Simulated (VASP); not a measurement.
# O (Pm-3m) in VASP: single point with LDA

Aim: the single point of O with LDA.

Everything below comes from runs of VASP 6.6.1. Logs are shortened: lines on timing, memory, paths and dates and some standing lists are left out, and cuts for length are marked.

### 1 The cell of the first run

It takes space group Pm-3m (No. 221, cubic). The conventional cell has a = 4.212 Å, b = 4.212 Å, c = 4.212 Å, α = 90.00°, β = 90.00°, γ = 90.00°. O (site symmetry 4/mmm) has 8 O at 2.98 Å within 3.9 Å.

### 2 Single point, LDA

File INCAR:

```
PREC = Accurate ; ENCUT = 600
EDIFF = 1E-6 ; ISMEAR = -1
SIGMA = 0.15 ; LREAL = F
LASPH = T ; NELM = 120
ALGO = Normal ; ISIF = 2
LWAVE = F ; LCHARG = F
NBANDS = 16 ; GGA_COMPAT = F
```

File KPOINTS:

```
regular mesh
0
Gamma
  6 6 6
```

File POSCAR:

```
O
1.0
    4.2116800000      0.0000000000      0.0000000000
    0.0000000000      4.2116800000      0.0000000000
    0.0000000000      0.0000000000      4.2116800000
O
3
Direct
    0.5000000000      0.5000000000      0.0000000000
    0.5000000000      0.0000000000      0.5000000000
    0.0000000000      0.5000000000      0.5000000000
```

Potentials or basis: VASP PAW LDA potentials, release 64 (O).

On the command line:

```sh
> cat potpaw_LDA.64/O/POTCAR > POTCAR
> mpirun -np 1 vasp_std > vasp.out
```

OUTCAR:

```text
PREC = Accurate
   ENCUT = 600
   EDIFF = 1E-6
   ISMEAR = -1
   LREAL = F
   LASPH = T
   NELM = 120
   ISIF = 2

 ion  position               nearest neighbor table
   1  0.500  0.500  0.000-
   2  0.500  0.000  0.500-
   3  0.000  0.500  0.500-

  LATTYP: Found a simple cubic cell.
 ALAT       =     4.2116800000

  Lattice vectors:

 A1 = (   4.2116800000,   0.0000000000,   0.0000000000)
 A2 = (   0.0000000000,   4.2116800000,   0.0000000000)
 A3 = (   0.0000000000,   0.0000000000,   4.2116800000)

Analysis of symmetry for initial positions (statically):
=====================================================================
 Subroutine PRICEL returns:
 Original cell was already a primitive cell.

 Routine SETGRP: Setting up the symmetry group for a
 simple cubic supercell.

 Subroutine GETGRP returns: Found 48 space group operations
 (whereof 48 operations were pure point group operations)
 out of a pool of 48 trial point group operations.

The static configuration has the point symmetry O_h .

Analysis of symmetry for dynamics (positions and initial velocities):
=====================================================================
 Subroutine PRICEL returns:
 Original cell was already a primitive cell.

 Routine SETGRP: Setting up the symmetry group for a
 simple cubic supercell.

 Subroutine GETGRP returns: Found 48 space group operations
 (whereof 48 operations were pure point group operations)
 out of a pool of 48 trial point group operations.

The dynamic configuration has the point symmetry O_h .

 Subroutine INISYM returns: Found 48 space group operations
 (whereof 48 operations are pure point group operations),
 and found     1 'primitive' translations

----------------------------------------------------------------------------------------

                                     Primitive cell

  volume of cell :      74.7078

  direct lattice vectors                    reciprocal lattice vectors
     4.211680000  0.000000000  0.000000000     0.237434943  0.000000000  0.000000000
     0.000000000  4.211680000  0.000000000     0.000000000  0.237434943  0.000000000
     0.000000000  0.000000000  4.211680000     0.000000000  0.000000000  0.237434943

  length of vectors
     4.211680000  4.211680000  4.211680000     0.237434943  0.237434943  0.237434943

  position of ions in fractional coordinates (direct lattice)
     0.500000000  0.500000000  0.000000000
     0.500000000  0.000000000  0.500000000
     0.000000000  0.500000000  0.500000000

  ion indices of the primitive-cell ions
   primitive index   ion index
                 1           1
                 2           2
                 3           3

----------------------------------------------------------------------------------------

 KPOINTS: regular mesh

Automatic generation of k-mesh.
 Grid dimensions read from file:
 generate k-points for:    6    6    6

 Generating k-lattice:

  Cartesian coordinates                     Fractional coordinates (reciprocal lattice)
     0.039572490  0.000000000  0.000000000     0.166666667  0.000000000  0.000000000
     0.000000000  0.039572490  0.000000000     0.000000000  0.166666667  0.000000000
     0.000000000  0.000000000  0.039572490     0.000000000  0.000000000  0.166666667

  Length of vectors
     0.039572490  0.039572490  0.039572490

  Shift w.r.t. Gamma in fractional coordinates (k-lattice)
     0.000000000  0.000000000  0.000000000

 Subroutine IBZKPT returns following result:
 ===========================================

 Found     20 irreducible k-points:

 Following reciprocal coordinates:
            Coordinates               Weight
  0.000000  0.000000  0.000000      1.000000
  0.166667  0.000000  0.000000      6.000000
  0.333333  0.000000  0.000000      6.000000
  0.500000  0.000000  0.000000      3.000000
  0.166667  0.166667  0.000000     12.000000
  0.333333  0.166667  0.000000     24.000000
[... 12 lines left out ...]
  0.500000  0.500000  0.333333      6.000000
  0.500000  0.500000  0.500000      1.000000
   k-points           NKPTS =     20   k-points in BZ     NKDIM =     20   number of bands    NBANDS=     16
   number of dos      NEDOS =    301   number of ions     NIONS =      3
   total plane-waves  NPLWV =  46656
   dimension x,y,z NGX =    36 NGY =   36 NGZ =   36
   dimension x,y,z NGXF=    72 NGYF=   72 NGZF=   72
   ions per type =               3
   NGX,Y,Z   is equivalent  to a cutoff of  14.21, 14.21, 14.21 a.u.
   NGXF,Y,Z  is equivalent  to a cutoff of  28.42, 28.42, 28.42 a.u.
 SYSTEM =  unknown system
   PREC   = accura    normal or accurate (medium, high low for compatibility)
   ISTART =      0    job   : 0-new  1-cont  2-samecut
   ICHARG =      2    charge: 1-file 2-atom 10-const
   ISPIN  =      1    spin polarized calculation?
   LNONCOLLINEAR =      F non collinear calculations
   LSORBIT =      F    spin-orbit coupling
   LASPH  =      T    aspherical Exc in radial PAW
   ENCUT  =  600.0 eV  44.10 Ry    6.64 a.u.   8.41  8.41  8.41*2*pi/ulx,y,z
   NELM   =    120;   NELMIN=  2; NELMDL= -5     # of ELM steps
   EDIFF  = 0.1E-05   stopping-criterion for ELM
   LREAL  =      F    real-space projection
   EDIFFG = 0.1E-04   stopping-criterion for IOM
   NSW    =      0    number of steps for IOM
   IBRION =     -1    ionic relax: 0-MD 1-quasi-New 2-CG
   NFREE  =      0    steps in history (QN), initial steepest desc. (CG)
   ISIF   =      2    stress and relaxation
   ISYM   =      2    0-nonsym 1-usesym 2-fastsym
   POTIM  = 0.5000    time-step for ionic-motion
   TEBEG  =    0.0;   TEEND  =   0.0 temperature during run
   PSTRESS=    0.0 pullay stress
   NELECT =      18.0000    total number of electrons
   NUPDOWN=      -1.0000    fix difference up-down
   EMIN   =  10.00;   EMAX   =-10.00  energy-range for DOS
   EFERMI =   0.00;   METHOD = LEGACY
   ISMEAR =    -1;   SIGMA  =   0.15  broadening in eV -4-tet -1-fermi 0-gaus
   EFERMI_NEDOS =   21; number of points for ismear=-14 and -15
   IALGO  =     38    algorithm
   IMIX   =      4    mixing-type and parameters
     AMIX     =   0.40;   BMIX     =  1.00
     AMIX_MAG =   1.60;   BMIX_MAG =  1.00
  volume/ion in A,a.u.               =      24.90       168.05
  Fermi-wavevector in a.u.,A,eV,Ry     =   1.018694  1.925052 14.119268  1.037737
  Thomas-Fermi vector in A             =   2.152166
   LORBIT       =      0    0 simple, 1 ext, 2 COOP (PROOUT), +10 PAW based schemes
   GGA     = CA    functional components
   LHFCALC =     F    Hartree Fock is set to
   AEXX    =    0.0000 exact exchange contribution
   IVDW    =     0    specifies the selected vdW correction
   LEPSILON=     F    determine dielectric tensor
   LRPA    =     F    only Hartree local field effects (RPA)
 non-spin polarized calculation
  energy-cutoff  :      600.00
  volume of cell :       74.71
 maximum number of plane-waves:      2517
 NGX is ok and might be reduce to    36
   NGX = 17   NGY = 17   NGZ = 17

 number of electron      18.0000013 magnetization

 Free energy of the ion-electron system (eV)
  ---------------------------------------------------
  ext. energy  EPLUGINS =         0.00000000
  ---------------------------------------------------
  free energy    TOTEN  =        -4.17038674 eV

  energy without entropy =       -3.39405927  energy(sigma->0) =       -3.78222301

 E-fermi :  -6.3218     XC(G=0):  -7.1056

 val. band max:       -6.3244788911   @ k =   0.3333   0.3333   0.3333
 cond. band min:      -6.2961228597   @ k =   0.5000   0.3333   0.3333
 fundamental gap:      0.0283560313
 Fermi energy:        -6.3217594170

 k-point     1 :       0.0000    0.0000    0.0000
  band No.  band energies     occupation
      1     -21.7174      2.00000
      2     -21.0070      2.00000
      3     -21.0070      2.00000
      4      -7.4861      1.99915
      5      -7.4861      1.99915
      6      -7.4861      1.99915
[... 8 lines left out ...]
     15       8.9781      0.00000
     16       8.9781      0.00000

 k-point     2 :       0.1667    0.0000    0.0000
  band No.  band energies     occupation
      1     -21.6763      2.00000
      2     -21.0499      2.00000
      3     -21.0051      2.00000
      4      -7.4265      1.99873
      5      -7.4265      1.99873
      6      -7.4248      1.99872
[... 8 lines left out ...]
     15       8.2374      0.00000
     16       9.2360      0.00000

 k-point     3 :       0.3333    0.0000    0.0000
  band No.  band energies     occupation
      1     -21.5696      2.00000
      2     -21.1602      2.00000
      3     -21.0014      2.00000
      4      -7.2791      1.99662
      5      -7.2791      1.99662
      6      -7.2363      1.99551
[... 8 lines left out ...]
     15       8.3457      0.00000
     16       9.8261      0.00000

 k-point     4 :       0.5000    0.0000    0.0000
  band No.  band energies     occupation
      1     -21.4831      2.00000
      2     -21.2485      2.00000
      3     -20.9995      2.00000
      4      -7.1770      1.99334
      5      -7.1770      1.99334
      6      -6.9839      1.97608
[... 8 lines left out ...]
     15       8.6370      0.00000
     16      10.1821      0.00000
[... 248 lines left out ...]
 k-point    18 :       0.5000    0.3333    0.3333
  band No.  band energies     occupation
      1     -21.2914      2.00000
      2     -21.2305      2.00000
      3     -21.1699      2.00000
      4      -7.9782      1.99997
      5      -7.3799      1.99827
      6      -7.3099      1.99725
[... 8 lines left out ...]
     15       7.7264      0.00000
     16       8.2681      0.00000

 k-point    19 :       0.5000    0.5000    0.3333
  band No.  band energies     occupation
      1     -21.2284      2.00000
      2     -21.2275      2.00000
      3     -21.2275      2.00000
      4      -8.0819      1.99998
      5      -7.4511      1.99893
      6      -7.3340      1.99766
[... 8 lines left out ...]
     15       7.4287      0.00000
     16       8.2081      0.00000

 k-point    20 :       0.5000    0.5000    0.5000
  band No.  band energies     occupation
      1     -21.2246      2.00000
      2     -21.2246      2.00000
      3     -21.2246      2.00000
      4      -8.2024      1.99999
      5      -7.4399      1.99884
      6      -7.4399      1.99884
[... 8 lines left out ...]
     15       8.0918      0.00000
     16       8.0918      0.00000

------------------------ aborting loop because EDIFF is reached ----------------------------------------

  FORCE on cell =-STRESS in cart. coord.  units (eV):
  Direction    XX          YY          ZZ          XY          YZ          ZX
  --------------------------------------------------------------------------------------
  -------------------------------------------------------------------------------------
  Total       -5.2154308     -5.2154308     -5.2154308     -0.0000000     -0.0000000     -0.0000000
  in kB     -111.8496611   -111.8496611   -111.8496611     -0.0000000     -0.0000000     -0.0000000
  external PRESSURE =    -111.8496611 kB  Pullay stress =       0.0000000 kB

 VOLUME and BASIS-vectors are now :
 -----------------------------------------------------------------------------
  energy-cutoff  :      600.00
  volume of cell :       74.71
      direct lattice vectors                 reciprocal lattice vectors
     4.211680000  0.000000000  0.000000000     0.237434943  0.000000000  0.000000000
     0.000000000  4.211680000  0.000000000     0.000000000  0.237434943  0.000000000
     0.000000000  0.000000000  4.211680000     0.000000000  0.000000000  0.237434943

 POSITION                                       TOTAL-FORCE (eV/Angst)
 -----------------------------------------------------------------------------------
      2.10584      2.10584      0.00000         0.000000      0.000000      0.000000
      2.10584      0.00000      2.10584         0.000000      0.000000      0.000000
      0.00000      2.10584      2.10584         0.000000      0.000000      0.000000
 -----------------------------------------------------------------------------------
    total drift:                                0.000000      0.000000      0.000000

  FREE ENERGIE OF THE ION-ELECTRON SYSTEM (eV)
  ---------------------------------------------------
  free  energy   TOTEN  =        -4.1703867438 eV

  energy  without entropy=       -3.3940592717  energy(sigma->0) =       -3.78222301
```

Run time: 17 s. Hardware: 1 thread of Intel Xeon Platinum 8488C (Sapphire Rapids), shared host; peak memory 0.16 GiB.

What came out:

* Free energy: -4.1704 eV
* Pressure: -11.2 GPa
* Band gap on the k mesh: zero (bands 9 and 10 overlap by 0.58 eV)

Caveat: the cell stands under tension.
